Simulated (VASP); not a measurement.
# Ti14N16O (a cell with a defect) in VASP: a series of runs

Ti14N16O (a cell with a defect) is run at these levels: PBE; tasks: single point.

All numbers are computed with VASP 6.6.1; they aren't measurements. Logs are shortened: lines on timing, memory, paths and dates and some standing lists are left out, and cuts for length are marked.

## Step 1: The cell of the first run

The cell holds a defect, 31 atoms: a = 7.355 Å, b = 7.355 Å, c = 7.355 Å, α = 109.47°, β = 109.47°, γ = 109.47°.

## Step 2: Single point, PBE

INCAR

```
SYSTEM = Ti14N16O
PREC = Accurate ; ENCUT = 520
EDIFF = 1E-6 ; ISMEAR = 1
SIGMA = 0.1 ; LREAL = Auto
LASPH = .True. ; NELM = 120
ALGO = Normal ; ISIF = 2
LWAVE = .False. ; LCHARG = .False.
GGA = PE ; NBANDS = 148
GGA_COMPAT = .False.
```

KPOINTS

```
Automatic mesh
0
Gamma
  1 1 1
  0 0 0
```

POSCAR

```
Ti14N16O
1.0
   -4.2465873400      4.2465873400      4.2465873400
    4.2465873400     -4.2465873400      4.2465873400
    4.2465873400      4.2465873400     -4.2465873400
O Ti N
1 14 16
Direct
   -0.0568921803      0.1238145155      0.0915077424
    0.0202767218      0.2543120397      0.7674459155
   -0.0168782609      0.4838007268      0.4847041862
    0.0215847885      0.7410056503      0.2562301352
    0.2417875845     -0.0068662051      0.7604516047
    0.2714078791      0.2450943662      0.5218316741
    0.2420491942      0.7458166787     -0.0081275977
    0.5099382487     -0.0132427954      0.4672175173
    0.4808897988      0.2543429202      0.2491700993
    0.5057366399      0.5066393892      0.0192702212
    0.4740986403      0.7311350908      0.7153874672
    0.7659543733     -0.0070789526      0.2231486798
    0.7376259124      0.2282971065     -0.0396252979
    0.7633202656      0.5239209904      0.7659117071
    0.7606463630      0.7563405746      0.5142443128
    0.0029380640     -0.0031593537      0.5007108003
    0.0347773279      0.2681549888      0.3054771820
   -0.0053833583      0.4926524110     -0.0091642388
   -0.0024831606      0.7432018013      0.7437658094
    0.2555836372     -0.0033489473      0.2534370004
    0.2620529613      0.2461503905     -0.0116480054
    0.2518194836      0.4945712480      0.7490208798
    0.2482630790      0.7540038338      0.5062205523
    0.5048667925     -0.0055611819     -0.0064127524
    0.5054580035      0.2468460549      0.7517906991
    0.5069610494      0.4966508968      0.5071921809
    0.5165650521      0.7585408327      0.2443592340
    0.7289723360     -0.0087178363      0.7175553741
    0.7469581399      0.2440456563      0.4927510431
    0.7510744876      0.4921078482      0.2481729265
    0.7354039302      0.7230912973     -0.0059824071
```

Potentials or basis: VASP PAW PBE potentials, release 64 (O, Ti_sv, N).

Command:

```bash
$ cat potpaw_PBE.64/O/POTCAR potpaw_PBE.64/Ti_sv/POTCAR potpaw_PBE.64/N/POTCAR > POTCAR
$ mpirun -np 1 vasp_gam > vasp.out
```

OUTCAR:

```text
SYSTEM = Ti14N16O
   PREC = Accurate
   ENCUT = 520
   EDIFF = 1E-6
   ISMEAR = 1
   LREAL = Auto
   LASPH = .True.
   NELM = 120
   ISIF = 2
   GGA = PE

 ion  position               nearest neighbor table
   1  0.943  0.124  0.092-  17 1.33  13 2.03  12 2.05
   2  0.020  0.254  0.767-  21 2.00  18 2.08  22 2.09  16 2.16  28 2.17  29 2.28  13 2.87   5 2.90
                            10 2.92
   3  0.983  0.484  0.485-  17 1.93  30 2.03  29 2.06  19 2.14  23 2.19  22 2.22
   4  0.022  0.741  0.256-  23 1.98  18 2.08  20 2.10  30 2.18  16 2.21  31 2.26   7 2.92
   5  0.242  0.993  0.760-  21 1.97  19 2.03  24 2.11  23 2.12  16 2.14  25 2.24   7 2.88  15 2.89
                             2 2.90
   6  0.271  0.245  0.522-  25 1.96  17 2.03  16 2.11  22 2.11  20 2.13  26 2.13   9 2.91
   7  0.242  0.746  0.992-  19 2.08  20 2.12  18 2.12  22 2.14  24 2.17  27 2.19   8 2.86   5 2.88
                            14 2.88   4 2.92
   8  0.510  0.987  0.467-  27 1.94  28 1.98  29 2.00  20 2.05  23 2.28  25 2.34   7 2.86  15 2.91

   9  0.481  0.254  0.249-  21 2.02  26 2.02  20 2.08  30 2.17  29 2.21  24 2.30  10 2.90   6 2.91

  10  0.506  0.507  0.019-  27 1.99  31 2.01  21 2.02  30 2.08  22 2.18  25 2.24   9 2.90   2 2.92
[... 6 lines left out ...]
  15  0.761  0.756  0.514-  28 2.01  19 2.04  16 2.11  26 2.15  27 2.20  30 2.21   5 2.89   8 2.91
                            14 2.91
  16  0.003  0.997  0.501-  15 2.11   6 2.11   5 2.14   2 2.16  12 2.18   4 2.21
  17  0.035  0.268  0.305-   1 1.33   3 1.93  12 2.02   6 2.03
  18  0.995  0.493  0.991-   4 2.08   2 2.08  14 2.08  13 2.09   7 2.12
  19  0.998  0.743  0.744-  14 2.03   5 2.03  15 2.04   7 2.08   3 2.14
  20  0.256  0.997  0.253-   8 2.05   9 2.08   4 2.10   7 2.12   6 2.13
  21  0.262  0.246  0.988-   5 1.97   2 2.00   9 2.02  10 2.02
  22  0.252  0.495  0.749-   2 2.09  11 2.10   6 2.11   7 2.14  10 2.18   3 2.22
  23  0.248  0.754  0.506-  11 1.95   4 1.98   5 2.12   3 2.19   8 2.28
  24  0.505  0.994  0.994-  12 2.10   5 2.11  13 2.13   7 2.17  11 2.18   9 2.30
  25  0.505  0.247  0.752-  13 1.96   6 1.96  14 2.22   5 2.24  10 2.24   8 2.34
  26  0.507  0.497  0.507-   9 2.02  11 2.04  14 2.08   6 2.13  15 2.15
  27  0.517  0.759  0.244-   8 1.94  10 1.99  12 2.15   7 2.19  15 2.20
  28  0.729  0.991  0.718-   8 1.98  13 2.00  15 2.01   2 2.17  11 2.18
  29  0.747  0.244  0.493-   8 2.00   3 2.06   9 2.21  14 2.28   2 2.28  12 2.30
  30  0.751  0.492  0.248-   3 2.03  10 2.08   9 2.17   4 2.18  15 2.21  13 2.29
  31  0.735  0.723  0.994-  14 1.95  10 2.01  12 2.01   4 2.26  11 2.33

  LATTYP: Found a body centered cubic cell.
 ALAT       =     8.4931746800

  Lattice vectors:

 A1 = (  -4.2465873400,   4.2465873400,   4.2465873400)
 A2 = (   4.2465873400,  -4.2465873400,   4.2465873400)
 A3 = (   4.2465873400,   4.2465873400,  -4.2465873400)

Analysis of symmetry for initial positions (statically):
=====================================================================
 Subroutine PRICEL returns:
[... 171 lines left out ...]
   EFERMI =   0.00;   METHOD = LEGACY
   ISMEAR =     1;   SIGMA  =   0.10  broadening in eV -4-tet -1-fermi 0-gaus
   EFERMI_NEDOS =   21; number of points for ismear=-14 and -15
   IALGO  =     38    algorithm
   IMIX   =      4    mixing-type and parameters
     AMIX     =   0.40;   BMIX     =  1.00
     AMIX_MAG =   1.60;   BMIX_MAG =  1.00
  volume/ion in A,a.u.               =       9.88        66.68
  Fermi-wavevector in a.u.,A,eV,Ry     =   1.538011  2.906419 32.184266  2.365477
  Thomas-Fermi vector in A             =   2.644439
   LORBIT       =      0    0 simple, 1 ext, 2 COOP (PROOUT), +10 PAW based schemes
   GGA     = PE    functional components
   LHFCALC =     F    Hartree Fock is set to
   AEXX    =    0.0000 exact exchange contribution
   IVDW    =     0    specifies the selected vdW correction
   LEPSILON=     F    determine dielectric tensor
   LRPA    =     F    only Hartree local field effects (RPA)
 non-spin polarized calculation
 Methfessel and Paxton  Order N= 1 SIGMA  =   0.10
  energy-cutoff  :      520.00
  volume of cell :      306.32
 maximum number of plane-waves:      4124
 NGX is ok and might be reduce to    54
   NGX = 27   NGY = 27   NGZ = 27

 number of electron     254.0000002 magnetization

 Free energy of the ion-electron system (eV)
  ---------------------------------------------------
  ext. energy  EPLUGINS =         0.00000000
  ---------------------------------------------------
  free energy    TOTEN  =      -295.20651143 eV

  energy without entropy =     -295.21591344  energy(sigma->0) =     -295.20964543

 E-fermi :   9.6708     XC(G=0): -12.5122

 val. band max:        9.5839555141   @ k =   0.0000   0.0000   0.0000
 cond. band min:       9.8812980822   @ k =   0.0000   0.0000   0.0000
 fundamental gap:      0.2973425681
 Fermi energy:         9.6708376054

 k-point     1 :       0.0000    0.0000    0.0000
  band No.  band energies     occupation
      1     -48.2084      2.00000
      2     -48.1904      2.00000
      3     -48.1702      2.00000
      4     -48.1631      2.00000
      5     -48.1551      2.00000
      6     -48.1335      2.00000
[... 131 lines left out ...]
    138      11.0433     -0.00000
    139      11.1430     -0.00000
 [bands above 139 left out]

------------------------ aborting loop because EDIFF is reached ----------------------------------------

  FORCE on cell =-STRESS in cart. coord.  units (eV):
  Direction    XX          YY          ZZ          XY          YZ          ZX
  --------------------------------------------------------------------------------------
  -------------------------------------------------------------------------------------
  Total        7.2782042     15.8166238     -3.0399136      4.9311459     -1.2917570      5.1526784
  in kB       38.0675251     82.7264128    -15.8997996     25.7915984     -6.7563360     26.9502902
  external PRESSURE =      34.9647128 kB  Pullay stress =       0.0000000 kB

 VOLUME and BASIS-vectors are now :
 -----------------------------------------------------------------------------
  energy-cutoff  :      520.00
  volume of cell :      306.32
      direct lattice vectors                 reciprocal lattice vectors
    -4.246587340  4.246587340  4.246587340     0.000000000  0.117741603  0.117741603
     4.246587340 -4.246587340  4.246587340     0.117741603  0.000000000  0.117741603
     4.246587340  4.246587340 -4.246587340     0.117741603  0.117741603  0.000000000

 POSITION                                       TOTAL-FORCE (eV/Angst)
 -----------------------------------------------------------------------------------
     -3.09060      3.86780      4.14218        -0.284733     -0.147194      0.032778
      4.25288      2.26517     -2.09296        -0.005300     -0.012281     -0.030107
     -0.06207      4.17875      4.17108        -0.001059     -0.005432      0.001128
      4.14319     -1.96698      2.15030         0.012989     -0.048465      0.001653
      6.41998      0.03867      2.01488        -0.028908      0.004574      0.024453
      2.10426      2.32775     -0.02263         0.004887     -0.006330     -0.005297
[... 23 lines left out ...]
     -0.04584      2.15361      4.22539        -0.004260     -0.000503      0.001848
      4.16890      4.27347      1.97244        -0.006081     -0.000603      0.014350
 -----------------------------------------------------------------------------------
    total drift:                               -0.024729      0.005244     -0.013926

  FREE ENERGIE OF THE ION-ELECTRON SYSTEM (eV)
  ---------------------------------------------------
  free  energy   TOTEN  =      -295.2065114305 eV

  energy  without entropy=     -295.2159134437  energy(sigma->0) =     -295.20964543
```

OSZICAR:

```text
N       E                     dE             d eps       ncg     rms          rms(c)
DAV:   1     0.521553028997E+04    0.52155E+04   -0.13709E+05   304   0.232E+03
DAV:   2     0.968474802942E+03   -0.42471E+04   -0.41622E+04   296   0.740E+02
DAV:   3    -0.169057871105E+03   -0.11375E+04   -0.10990E+04   392   0.295E+02
[... 14 lines left out ...]
DAV:  18    -0.295206510402E+03    0.17065E-05   -0.10957E-04   456   0.536E-02    0.189E-02
DAV:  19    -0.295206508149E+03    0.22530E-05   -0.50856E-05   416   0.354E-02    0.875E-03
DAV:  20    -0.295206510182E+03   -0.20336E-05   -0.16115E-05   408   0.202E-02    0.813E-03
DAV:  21    -0.295206511299E+03   -0.11167E-05   -0.31339E-06   264   0.105E-02    0.544E-03
DAV:  22    -0.295206511430E+03   -0.13126E-06   -0.13626E-06   208   0.677E-03
   1 F= -.29520651E+03 E0= -.29520965E+03  d E =0.940201E-02
```

stdout:

```text
POSCAR found type information on POSCAR O TiN
 POSCAR found :  3 types and      31 ions
 scaLAPACK will be used
 LDA part: xc-table for (Slater+PW92), standard interpolation
 POSCAR, INCAR and KPOINTS ok, starting setup
 FFT: planning ... GRIDC
 FFT: planning ... GRID_SOFT
 FFT: planning ... GRID
 WAVECAR not read
 entering main loop
```

Wall time 6.7 min (1 thread of Intel Xeon 8259CL, shared host); peak memory 0.41 GiB.

Results:

| Quantity | Value |
| --- | --- |
| Free energy | -295.2065 eV |
| Pressure | 3.5 GPa |
| Largest force | 0.322 eV/Å |

Forces in eV/Å, atoms in the order of the input:
```
O   -0.285 -0.147  0.033
Ti  -0.005 -0.012 -0.030
Ti  -0.001 -0.005  0.001
Ti   0.013 -0.048  0.002
Ti  -0.029  0.005  0.024
Ti   0.005 -0.006 -0.005
Ti  -0.007  0.036  0.015
Ti   0.006  0.005 -0.018
Ti  -0.023  0.006 -0.005
Ti  -0.010 -0.005  0.016
Ti   0.019  0.039  0.018
Ti  -0.001  0.011 -0.101
Ti   0.024 -0.023 -0.002
Ti  -0.007 -0.007 -0.005
Ti  -0.023 -0.034  0.000
N   -0.001 -0.006  0.002
N    0.243  0.172  0.071
N    0.004  0.024  0.001
N    0.019  0.009 -0.006
N    0.010 -0.018 -0.007
N    0.039  0.007 -0.022
N    0.003 -0.003  0.003
N   -0.015  0.000  0.009
N    0.017  0.003 -0.004
N   -0.001  0.006 -0.005
N   -0.008 -0.023  0.002
N    0.000 -0.004 -0.008
N    0.007  0.019 -0.007
N    0.017  0.001  0.013
N   -0.004 -0.001  0.002
N   -0.006 -0.001  0.014
```

Caveat: the k points lie up to 1.05 Å⁻¹ apart, too coarse for converged energies, forces and pressures.

## Step 3: Single point, PBE

INCAR

```
SYSTEM = Ti14N16O
PREC = Accurate
ENCUT = 520
EDIFF = 1E-6
ISMEAR = 1
SIGMA = 0.1
LREAL = Auto
LASPH = .TRUE.
NELM = 120
ALGO = Normal
ISIF = 2
LWAVE = .FALSE.
LCHARG = .FALSE.
GGA = PE
NBANDS = 148
GGA_COMPAT = .FALSE.
```

KPOINTS

```
Automatic mesh
0
G
  1 1 1
  0 0 0
```

POSCAR

```
Ti14N16O
1.0
   -4.2465873400      4.2465873400      4.2465873400
    4.2465873400     -4.2465873400      4.2465873400
    4.2465873400      4.2465873400     -4.2465873400
O Ti N
1 14 16
Direct
    0.2161520596      0.3758362154      0.0695569929
   -0.0190987820      0.2716924827      0.7594092569
    0.0157390593      0.5071221317      0.4993045944
    0.0062885805      0.7435997069      0.2545659431
    0.2494323236      0.0159936421      0.7496873785
    0.2432038854      0.2457466187      0.4766333363
    0.2329760377      0.7685410134     -0.0063756118
    0.4902833180     -0.0235495625      0.4904859880
    0.5253227429      0.2545726872      0.2764396502
    0.4793047008      0.5075149688      0.0243653980
    0.4944450054      0.7538138314      0.7468715101
    0.7611970670     -0.0068434889      0.2495663827
    0.7625100254      0.2455052073      0.0167409578
    0.7287563386      0.5127700789      0.7736778908
    0.7633896596      0.7590999616      0.5310845852
    0.0046992067      0.0075725951      0.5092158777
   -0.0091492432      0.2537505821      0.2662731151
   -0.0251767399      0.5084587904     -0.0121680347
    0.0010051314      0.7457941280      0.7444232016
    0.2590229999      0.0031408862      0.2603840912
    0.2859349173      0.2316884177      0.0169208850
    0.2478943993      0.5052703812      0.7607109903
    0.2491802231      0.7565093747      0.5045897710
    0.5030882156      0.0051992982      0.0074041383
    0.4972963070      0.2552614571      0.7526935988
    0.5055452247      0.5032173677      0.5092522654
    0.5196436132      0.7767760128      0.2627373652
    0.7469549727      0.0071864646      0.7523403806
    0.7537919381      0.2531215410      0.5088014503
    0.7523149232      0.5028168518      0.2560721983
    0.7343573872      0.7411227820      0.0083457913
```

Potentials or basis: VASP PAW PBE potentials, release 64 (O, Ti_sv, N).

Command:

```bash
$ cat potpaw_PBE.64/O/POTCAR potpaw_PBE.64/Ti_sv/POTCAR potpaw_PBE.64/N/POTCAR > POTCAR
$ mpirun -np 1 vasp_gam > vasp.out
```

It took 6.2 min on 1 thread of Intel Xeon 8259CL, shared host; peak memory 0.42 GiB.

The run converged. Its results:

* Free energy: -295.2066 eV
* Pressure: 3.5 GPa
* Largest force: 0.331 eV/Å

Forces on the atoms (eV/Å):
```
O    0.293 -0.153 -0.029
Ti  -0.031 -0.025 -0.002
Ti   0.011  0.002 -0.013
Ti   0.022 -0.012  0.002
Ti   0.002 -0.005  0.010
Ti   0.011  0.015  0.010
Ti  -0.014  0.029 -0.014
Ti  -0.007 -0.002  0.011
Ti   0.002 -0.002  0.005
Ti  -0.042  0.014  0.082
Ti   0.010  0.020  0.001
Ti   0.026 -0.006 -0.010
Ti   0.001 -0.031  0.026
Ti  -0.020 -0.016  0.028
Ti  -0.021 -0.030 -0.009
N    0.008 -0.001  0.003
N   -0.033  0.008  0.021
N   -0.006  0.022  0.005
N    0.024 -0.003 -0.012
N    0.015 -0.013 -0.005
N   -0.254  0.176 -0.069
N   -0.016  0.002  0.001
N   -0.011  0.003  0.005
N    0.002  0.003 -0.004
N   -0.008  0.001 -0.012
N   -0.009 -0.016 -0.005
N    0.030 -0.002 -0.019
N    0.002  0.019 -0.005
N    0.000  0.006 -0.011
N    0.007  0.001 -0.004
N    0.008 -0.006  0.011
```

Stress tensor (GPa, compression positive):
```
 3.79 -2.58  2.73
-2.58  8.24  0.67
 2.73  0.67 -1.55
```

Levels at points of the mesh, in eV from the Fermi level:
| k point | band 123 | band 124 | band 125 | band 126 | band 127 | band 128 | band 129 | band 130 | band 131 | band 132 |
| --- | --- | --- | --- | --- | --- | --- | --- | --- | --- | --- |
| (0.00, 0.00, 0.00) | -1.55 | -1.48 | -1.14 | -0.80 | -0.09 | 0.21 | 0.68 | 0.96 | 1.03 | 1.04 |

Caveat: the k points lie up to 1.05 Å⁻¹ apart, too coarse for converged energies, forces and pressures.
